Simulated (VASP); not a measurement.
**ZrS: single point with PBE**

System: ZrS.

```
Zr S
1.0
     7.69309   -0.08506   -0.30741
    -0.08506    7.61973    0.07040
    -0.30741    0.07040    7.25567
Zr S
11 11
Direct
  0.80502 0.16400 0.73289
  0.15201 0.72850 0.39569
  0.58168 0.92869 0.46941
  0.10945 0.87377 0.84689
  0.65389 0.02921 0.06887
  0.05868 0.33314 0.36637
  0.41500 0.66367 0.04796
  0.17667 0.36061 0.94608
  0.65671 0.53761 0.53472
  0.85118 0.55148 0.99364
  0.37277 0.19030 0.67700
  0.92887 0.43198 0.67044
  0.41861 0.40064 0.32286
  0.31002 0.56003 0.68770
  0.82463 0.77906 0.31300
  0.44713 0.87282 0.75951
  0.58258 0.34218 0.96317
  0.81399 0.79633 0.73896
  0.97818 0.09637 0.04097
  0.74931 0.23777 0.35553
  0.33327 0.92004 0.17496
  0.08655 0.04557 0.53188
```

- Program: VASP 6.6.1
- Task: single point
- Functional: PBE
- Potentials or basis: VASP PAW PBE potentials, release 64 (Zr_sv, S)
- Cutoff: 400 eV
- k mesh: 1 × 1 × 1, shifted
- Occupations: fermi-dirac, width 0.1896 eV
- Spin: no spin polarisation
- Dipole correction: no
- Further INCAR settings: ALGO = Normal; EDIFF = 1e-06; NBANDS = 116; ISYM = 0

```
Pressure      : 2.6 GPa
Largest force : 3.658 eV/Å
```

Forces on the atoms (eV/Å):
```
Zr  -0.334 -1.524 -0.994
Zr   0.724  0.082 -0.495
Zr   0.044  0.711 -0.814
Zr   1.917  0.097  0.390
Zr  -0.423 -0.723  0.349
Zr   0.671  0.169 -0.428
Zr   1.752 -2.643 -1.234
Zr  -0.497  0.155 -0.185
Zr  -0.907  0.310 -0.326
Zr  -0.451  0.824  0.828
Zr   0.411  0.566 -0.504
S    2.930  1.852  1.170
S   -2.979  0.265 -0.216
S   -0.110 -1.076 -0.023
S   -0.490 -1.037 -1.490
S   -0.625  1.483  2.015
S   -0.128 -0.560 -1.445
S   -1.043  0.161  0.081
S    0.243  0.464  0.719
S   -0.762 -1.026  0.350
S   -0.394  1.979  1.566
S    0.451 -0.529  0.687
```

Stress tensor (GPa, compression positive):
```
 3.81  0.46 -1.11
 0.46  4.39 -0.12
-1.11 -0.12 -0.40
```

Levels at points of the mesh, in eV from the Fermi level:
| k point | band 95 | band 96 | band 97 | band 98 | band 99 | band 100 | band 101 | band 102 | band 103 | band 104 |
| --- | --- | --- | --- | --- | --- | --- | --- | --- | --- | --- |
| (0.25, 0.25, 0.25) | -0.59 | -0.42 | -0.32 | -0.17 | -0.09 | 0.04 | 0.21 | 0.31 | 0.46 | 0.60 |

Run time: 2.1 min on 1 thread of Intel Xeon 8481C, with other jobs on the host, peak memory 0.33 GiB.

Caveat: the k points lie up to 0.87 Å⁻¹ apart, too coarse for converged energies, forces and pressures; the atoms stand as in a frame of molecular dynamics.
